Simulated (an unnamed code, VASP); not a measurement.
**YTlPb: VASP beside the unnamed code**

Contents of INCAR:

```
SYSTEM = YTlPb
  PREC = Accurate
  ENCUT = 500
  EDIFF = 1E-6
  ISMEAR = -1
  SIGMA = 0.1
  LREAL = .FALSE.
  LASPH = .TRUE.
  NELM = 120
  ALGO = Normal
  ISIF = 2
  LWAVE = .FALSE.
  LCHARG = .TRUE.
  GGA = PE
  LELF = .TRUE.
  LVHAR = .TRUE.
  NBANDS = 67
  GGA_COMPAT = .FALSE.
```

Contents of KPOINTS:

```
regular mesh
0
G
  3 3 4
  0 0 0
```

Contents of POSCAR:

```
YTlPb
1.0
    4.0577550000      7.0282370000      0.0000000000
   -4.0577550000      7.0282370000      0.0000000000
    0.0000000000      0.0000000000      4.9725750000
Tl Y Pb
3 3 3
Direct
    0.3333000000      0.3334000000      0.5000000000
    0.6667000000      0.6666000000      0.5000000000
    0.0000000000      0.0000000000      0.0000000000
    0.5712000000      0.4288000000      0.0000000000
    0.4288000000      0.0000000000      0.0000000000
    0.0000000000      0.5712000000      0.0000000000
    0.2442000000      0.7558000000      0.5000000000
    0.7558000000      0.0000000000      0.5000000000
    0.0000000000      0.2442000000      0.5000000000
```

Input for the unnamed code:

```yaml
crystal:
  lattice:
    - [4.057755, 7.028237, 0.0]
    - [-4.057755, 7.028237, 0.0]
    - [0.0, 0.0, 4.972575]
  atoms:
    - { symbol: Tl, position: [0.3333, 0.3334, 0.5] }
    - { symbol: Tl, position: [0.6667, 0.6666, 0.5] }
    - { symbol: "Y", position: [0.5712, 0.4288, 0.0] }
    - { symbol: "Y", position: [0.4288, 0.0, 0.0] }
    - { symbol: "Y", position: [0.0, 0.5712, 0.0] }
    - { symbol: Tl, position: [0.0, 0.0, 0.0] }
    - { symbol: Pb, position: [0.2442, 0.7558, 0.5] }
    - { symbol: Pb, position: [0.7558, 0.0, 0.5] }
    - { symbol: Pb, position: [0.0, 0.2442, 0.5] }
  symmetry: { tolerance: 0.0003 }
kpoints:
  mp_grid: { grid: [3, 3, 4], shift: [0, 0, 0] }
magnetization:
  spin_polarized: false
scf:
  occupations: { method: fermi_dirac }
hamiltonian:
  pseudopotentials: { kind: paw }
  xc: pbe
basis:
  ecutwfc: 420
  ecutrho_ratio: 6
output:
  forces: true
  stress: true
  eigenvalues: true
```

Alike in both runs: task single point; functional PBE; k mesh 3 × 3 × 4; no spin polarisation.

```csv
,VASP,unnamed code
version,VASP 6.6.1,unnamed code
potentials or method,"VASP PAW PBE potentials, release 64 (Tl_d, Y_sv, Pb_d), cutoff 500 eV",PAW plane waves
occupations,"fermi-dirac, width 0.1 eV",fermi-dirac
valence electrons in the cell,114,114
```

|  | VASP | unnamed code | unnamed code less VASP |
| --- | --- | --- | --- |
| gap on the k mesh at the Fermi level (eV) | none | none | - |
| pressure (GPa) | -1.6 | -1.6 | +0.04 |
| rms of the force components (eV/Å) | 0.191 | 0.191 | +0.0009 |

A gap of «none» marks a metal or a gap that the smearing closes. The unnamed code's warnings: structure snapped to symmetry.

Spin-orbit coupling is off throughout.

Cost of the runs:

- unnamed code: 16 s of wall time on 1 thread of an Arm Neoverse V1, started by `dft run input.yaml --threads 1 --pin off --max-ram 2560MiB --backend cpu --events-out ev --progress --plain --runs-dir out`.

Each time is that of a single run on a shared host, so it is rough. A run may also have computed things that aren't shown. The unnamed code was a development build. These times show the scale of the cost.
